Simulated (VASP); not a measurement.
FeO, 2 atoms in the cell. The structure is cubic, space group Fm-3m (No. 225). Conventional cell: a = 4.348 Å, b = 4.348 Å, c = 4.348 Å, α = 90.00°, β = 90.00°, γ = 90.00°. Fe (site symmetry m-3m) has 6 O at 2.17 Å within 2.9 Å. O (site symmetry m-3m) has 6 Fe at 2.17 Å within 2.9 Å. 

- Program: VASP 6.6.1
- Task: single point
- Functional: r2SCAN
- Potentials or basis: VASP PAW PBE potentials, release 64 (Fe, O)
- Cutoff: 660 eV
- k mesh: 16 × 16 × 16
- Occupations: gaussian, width 0.1 eV
- Spin: collinear spin, ferromagnetic start
- Starting moments: [3.87, 0.33] μB
- Dipole correction: no
- Further INCAR settings: ALGO = Normal; EDIFF = 1e-06; NBANDS = 18

Potentials or basis: VASP PAW PBE potentials, release 64 (Fe, O).

The run is started by

```console
$ cat potpaw_PBE.64/Fe/POTCAR potpaw_PBE.64/O/POTCAR > POTCAR
$ cp INCAR.step1 INCAR
$ mpirun -np 1 vasp_std > vasp.out
$ cp INCAR.step2 INCAR
$ mpirun -np 1 vasp_std > vasp.out
```

Hardware: 1 thread of Oxide Virtual Turin-like Processor (shared host).

**Question.** Estimate the wall time of this run.

**Answer.** Wall time 14 min on 1 thread of Oxide Virtual Turin-like Processor (shared host), peak memory 0.23 GiB. Counts: k points 145.
